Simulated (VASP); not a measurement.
**Rh: single point with LDA**

Crystal: Rh.

```
CELL_PARAMETERS angstrom
0.00000 1.93174 1.93174
1.93174 0.00000 1.93174
1.93174 1.93174 0.00000
ATOMIC_POSITIONS crystal
Rh 0.00000 0.00000 0.00000
```

```yaml
Program: VASP 6.6.1
Task: single point
Functional: LDA
Potentials_or_basis: VASP PAW LDA potentials, release 64 (Rh_pv)
Cutoff: 500 eV
k_mesh: 20 × 20 × 20
Occupations: gaussian, width 0.1 eV
Spin: no spin polarisation
```

```
Pressure               : -21.3 GPa
Band gap on the k mesh : zero (an odd number of electrons rules out a gap without spin polarisation)
```

Levels at points of the mesh, in eV from the Fermi level:
```csv
k point,band 4,band 5,band 6,band 7,band 8,band 9,band 10,band 11
"(0.00, 0.00, 0.00)",-7.68,-2.89,-2.89,-2.89,-0.92,-0.92,15.98,20.48
"(0.50, 0.00, 0.00)",-5.79,-2.95,-2.95,0.53,0.53,0.75,8.10,15.47
"(0.50, 0.50, 0.00)",-5.91,-5.57,0.52,0.91,0.91,3.15,11.64,12.93
```

Run time: 40 s on 1 thread of Intel Xeon 8481C, on a shared host, peak memory 0.15 GiB.

Caveat: the cell stands under tension.
